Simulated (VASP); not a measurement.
# Ti3Ag (Pm-3m) in VASP: a series of runs, part 2 of 2

VASP 6.6.1. The steps go on from the part before.

**3. Single point, LDA**

This run uses another cell than the first one, of 15.89 Å³/atom.

Input file INCAR:

```
  PREC = Accurate
  ENCUT = 500
  EDIFF = 1E-6
  ISMEAR = -1
  SIGMA = 0.1
  LREAL = False
  LASPH = True
  NELM = 120
  ALGO = Normal
  ISIF = 2
  LWAVE = False
  LCHARG = False
  NBANDS = 32
  GGA_COMPAT = False
```

Input file KPOINTS:

```
Automatic mesh
0
Gamma
  6 6 6
```

Input file POSCAR:

```
Ti3Ag
1.0
    3.9905429495      0.0000000000      0.0000000000
    0.0000000000      3.9905429495      0.0000000000
    0.0000000000      0.0000000000      3.9905429495
Ag Ti
1 3
Direct
    0.0000000000      0.0000000000      0.0000000000
    0.0000000000      0.5000000000      0.5000000000
    0.5000000000      0.0000000000      0.5000000000
    0.5000000000      0.5000000000      0.0000000000
```

Potentials or basis: VASP PAW LDA potentials, release 64 (Ag, Ti_sv).

Started as:

```console
$ cat potpaw_LDA.64/Ag/POTCAR potpaw_LDA.64/Ti_sv/POTCAR > POTCAR
$ mpirun -np 1 vasp_std > vasp.out
```

OUTCAR:

```text
PREC = Accurate
   ENCUT = 500
   EDIFF = 1E-6
   ISMEAR = -1
   LREAL = False
   LASPH = True
   NELM = 120
   ISIF = 2

 ion  position               nearest neighbor table
   1  0.000  0.000  0.000-   2 2.82   3 2.82   4 2.82   2 2.82   3 2.82   2 2.82   4 2.82   2 2.82
                             3 2.82   4 2.82   3 2.82   4 2.82
   2  0.000  0.500  0.500-   1 2.82   3 2.82   4 2.82   1 2.82   4 2.82   1 2.82   3 2.82   1 2.82
                             3 2.82   4 2.82   4 2.82   3 2.82
   3  0.500  0.000  0.500-   1 2.82   2 2.82   4 2.82   1 2.82   4 2.82   2 2.82   4 2.82   4 2.82
                             1 2.82   2 2.82   1 2.82   2 2.82
   4  0.500  0.500  0.000-   1 2.82   2 2.82   3 2.82   2 2.82   3 2.82   1 2.82   3 2.82   3 2.82
                             1 2.82   2 2.82   2 2.82   1 2.82

  LATTYP: Found a simple cubic cell.
 ALAT       =     3.9905429495

  Lattice vectors:

 A1 = (   3.9905429495,   0.0000000000,   0.0000000000)
 A2 = (   0.0000000000,   3.9905429495,   0.0000000000)
 A3 = (   0.0000000000,   0.0000000000,   3.9905429495)

Analysis of symmetry for initial positions (statically):
=====================================================================
 Subroutine PRICEL returns:
 Original cell was already a primitive cell.

 Routine SETGRP: Setting up the symmetry group for a
 simple cubic supercell.

 Subroutine GETGRP returns: Found 48 space group operations
 (whereof 48 operations were pure point group operations)
 out of a pool of 48 trial point group operations.

The static configuration has the point symmetry O_h .

Analysis of symmetry for dynamics (positions and initial velocities):
=====================================================================
 Subroutine PRICEL returns:
 Original cell was already a primitive cell.

 Routine SETGRP: Setting up the symmetry group for a
 simple cubic supercell.

 Subroutine GETGRP returns: Found 48 space group operations
 (whereof 48 operations were pure point group operations)
 out of a pool of 48 trial point group operations.

[... 119 lines left out ...]
     AMIX_MAG =   1.60;   BMIX_MAG =  1.00
  volume/ion in A,a.u.               =      15.89       107.21
  Fermi-wavevector in a.u.,A,eV,Ry     =   1.480501  2.797742 29.822394  2.191884
  Thomas-Fermi vector in A             =   2.594528
   LORBIT       =      0    0 simple, 1 ext, 2 COOP (PROOUT), +10 PAW based schemes
   GGA     = CA    functional components
   LHFCALC =     F    Hartree Fock is set to
   AEXX    =    0.0000 exact exchange contribution
   IVDW    =     0    specifies the selected vdW correction
   LEPSILON=     F    determine dielectric tensor
   LRPA    =     F    only Hartree local field effects (RPA)
 non-spin polarized calculation
  energy-cutoff  :      500.00
  volume of cell :       63.55
 maximum number of plane-waves:      1640
 NGX is ok and might be reduce to    30

 number of electron      46.9999986 magnetization

 Free energy of the ion-electron system (eV)
  ---------------------------------------------------
  ext. energy  EPLUGINS =         0.00000000
  ---------------------------------------------------
  free energy    TOTEN  =       -29.34296632 eV

  energy without entropy =      -29.13593962  energy(sigma->0) =      -29.23945297

 E-fermi :   9.0912     XC(G=0): -12.4225

 val. band max:        9.0615388695   @ k =   0.3333   0.3333   0.3333
 cond. band min:       9.1440112673   @ k =   0.3333   0.3333   0.1667
 fundamental gap:      0.0824723979
 Fermi energy:         9.0911756404

 k-point     1 :       0.0000    0.0000    0.0000
  band No.  band energies     occupation
      1     -46.8282      2.00000
      2     -46.6455      2.00000
      3     -46.6455      2.00000
      4     -23.6844      2.00000
      5     -23.6844      2.00000
      6     -23.6844      2.00000
[... 689 lines left out ...]
     31      11.4893      0.00000
     32      11.9083      0.00000

------------------------ aborting loop because EDIFF is reached ----------------------------------------

  FORCE on cell =-STRESS in cart. coord.  units (eV):
  Direction    XX          YY          ZZ          XY          YZ          ZX
  --------------------------------------------------------------------------------------
  -------------------------------------------------------------------------------------
  Total       -0.0006171     -0.0006171     -0.0006171     -0.0000000      0.0000000     -0.0000000
  in kB       -0.0155582     -0.0155582     -0.0155582     -0.0000000      0.0000000     -0.0000000
  external PRESSURE =      -0.0155582 kB  Pullay stress =       0.0000000 kB

 VOLUME and BASIS-vectors are now :
 -----------------------------------------------------------------------------
  energy-cutoff  :      500.00
  volume of cell :       63.55
      direct lattice vectors                 reciprocal lattice vectors
     3.990542949  0.000000000  0.000000000     0.250592466  0.000000000  0.000000000
     0.000000000  3.990542949  0.000000000     0.000000000  0.250592466  0.000000000
     0.000000000  0.000000000  3.990542949     0.000000000  0.000000000  0.250592466

 POSITION                                       TOTAL-FORCE (eV/Angst)
 -----------------------------------------------------------------------------------
      0.00000      0.00000      0.00000         0.000000      0.000000      0.000000
      0.00000      1.99527      1.99527         0.000000      0.000000      0.000000
      1.99527      0.00000      1.99527         0.000000      0.000000      0.000000
      1.99527      1.99527      0.00000         0.000000      0.000000      0.000000
 -----------------------------------------------------------------------------------
    total drift:                                0.000000      0.000000     -0.000000

  FREE ENERGIE OF THE ION-ELECTRON SYSTEM (eV)
  ---------------------------------------------------
  free  energy   TOTEN  =       -29.3429663213 eV

  energy  without entropy=      -29.1359396234  energy(sigma->0) =      -29.23945297
```

Run time: 56 s. Hardware: 1 thread of Intel Xeon 8481C, shared host; peak memory 0.17 GiB.

What came out:

| Item | Value |
| --- | --- |
| Free energy | -29.3430 eV |
| Pressure | 0.0 GPa |
| Band gap on the k mesh | zero (an odd number of electrons rules out a gap without spin polarisation) |

Levels at points of the mesh, in eV from the Fermi level:
```tsv
k point	band 20	band 21	band 22	band 23	band 24	band 25	band 26	band 27
(0.00, 0.00, 0.00)	-0.60	-0.60	-0.60	-0.05	-0.05	2.49	2.49	2.49
(0.50, 0.00, 0.00)	-1.85	-0.74	-0.69	-0.69	0.88	0.88	0.92	1.12
(0.50, 0.50, 0.00)	-2.43	-1.11	-0.80	-0.37	-0.17	-0.17	1.14	1.14
(0.50, 0.50, 0.50)	-1.10	-1.10	0.31	0.31	0.31	0.69	0.69	0.69
```

The gap in the log of VASP goes by the Fermi energy; the results here count the filled bands.